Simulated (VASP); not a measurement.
**AlAs (b): single point with PBEsol**

AlAs (b):

```xyz
4
Lattice="3.9964 0.0000 0.0000 0.0000 5.6518 0.0000 0.0000 0.0000 4.0235" Properties=species:S:1:pos:R:3 pbc="T T T"
Al    0.0000    0.0030    0.0000
Al    1.9982    2.8289    2.0117
As    0.0000    1.4100    2.0117
As    1.9982    4.2359    0.0000
```

* Program: VASP 6.6.1
* Task: single point
* Functional: PBEsol
* Potentials or basis: VASP PAW PBE potentials, release 64 (Al, As)
* Cutoff: 500 eV
* k mesh: 8 × 6 × 8
* Occupations: gaussian, width 0.02 eV
* Spin: no spin polarisation

```
Pressure               : 0.7 GPa
Band gap on the k mesh : 1.29 eV
```

Stress tensor (GPa, compression positive):
```
0.97 0.00 0.00
0.00 0.77 0.00
0.00 0.00 0.27
```

Levels at points of the mesh, in eV from the valence-band top:
| k point | band 6 | band 7 | band 8 | band 9 | band 10 | band 11 |
| --- | --- | --- | --- | --- | --- | --- |
| (0.00, 0.00, 0.00) | -0.06 | -0.01 | 0.00 | 1.29 | 1.94 | 2.18 |
| (0.50, 0.00, 0.00) | -2.90 | -0.97 | -0.97 | 3.25 | 3.25 | 5.62 |
| (0.00, 0.50, 0.00) | -1.42 | -1.35 | -1.35 | 2.47 | 2.47 | 3.67 |
| (0.50, 0.50, 0.00) | -0.89 | -0.84 | -0.84 | 2.02 | 2.02 | 4.56 |
| (0.00, 0.00, 0.50) | -2.91 | -0.91 | -0.91 | 3.33 | 3.33 | 5.69 |
| (0.50, 0.00, 0.50) | -2.20 | -2.20 | -2.20 | 1.30 | 1.30 | 2.20 |
| (0.00, 0.50, 0.50) | -0.83 | -0.83 | -0.83 | 2.08 | 2.08 | 4.62 |
| (0.50, 0.50, 0.50) | -3.23 | -2.88 | -2.88 | 4.23 | 4.23 | 5.61 |

It took 86 s on 1 thread of Intel(R) Xeon(R) Platinum 8259CL CPU @ 2.50GHz (Skylake/Cascade Lake) (shared host), peak memory 0.27 GiB.

Caveat: the PAW data sets were made with another functional, which shifts forces and pressure a little. A k mesh can miss the band edges.
